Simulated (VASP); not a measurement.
Input of a VASP 6.6.1 run:

INCAR

```
PREC     = Accurate       # precision mode
ENCUT    = 600            # plane-wave cutoff, eV
EDIFF    = 1E-6           # SCF threshold, eV
ISMEAR   = 0              # smearing method
SIGMA    = 0.05           # smearing width, eV
LREAL    = False          # projectors in reciprocal space
LASPH    = True           # aspherical terms in the spheres
NELM     = 120            # most SCF steps
ALGO     = Normal         # electronic algorithm
ISIF     = 2              # what is computed and relaxed
LWAVE    = False          # write WAVECAR
LCHARG   = True           # write CHGCAR
GGA      = PS             # functional
LELF     = True           # ELF
LVHAR    = True         
NBANDS   = 19             # bands
GGA_COMPAT= False
```

Contents of KPOINTS:

```
regular mesh
0
Gamma
  8 8 8
```

File POSCAR:

```
CaF2
1.0
    0.0000000000      2.4333896199      3.4408129226
    2.4333896199      0.0000000000      3.4408129226
    2.4333896199      2.4333896199      0.0000000000
Ca F
1 2
Direct
    0.0000000000      0.0000000000      0.0000000000
    0.2500000000      0.2500000000      0.2500000000
    0.7500000000      0.7500000000      0.7500000000
```

Potentials or basis: VASP PAW PBE potentials, release 64 (Ca_sv, F).

Launch:

```console
$ cat potpaw_PBE.64/Ca_sv/POTCAR potpaw_PBE.64/F/POTCAR > POTCAR
$ mpirun -np 1 vasp_std > vasp.out
```

Q: Predict the band gap on the k mesh.

A: 3.68 eV (least direct gap 4.01 eV).

Q: Predict the pressure.

A: -1.7 GPa.

Stress tensor (GPa, compression positive):
```
 15.70   0.00   0.00
  0.00  15.70   0.00
  0.00   0.00 -36.38
```

Caveat: the stress differs along the axes, from -36 to 16 GPa; the PAW data sets were made with another functional, which shifts forces and pressure a little. A k mesh can miss the band edges.

The PBEsol single point behind this (3 atoms in its input) took 61 s of wall time on one MPI rank of Intel Xeon Platinum 8259CL (Skylake/Cascade Lake). The host was shared with other jobs, which can slow a run.
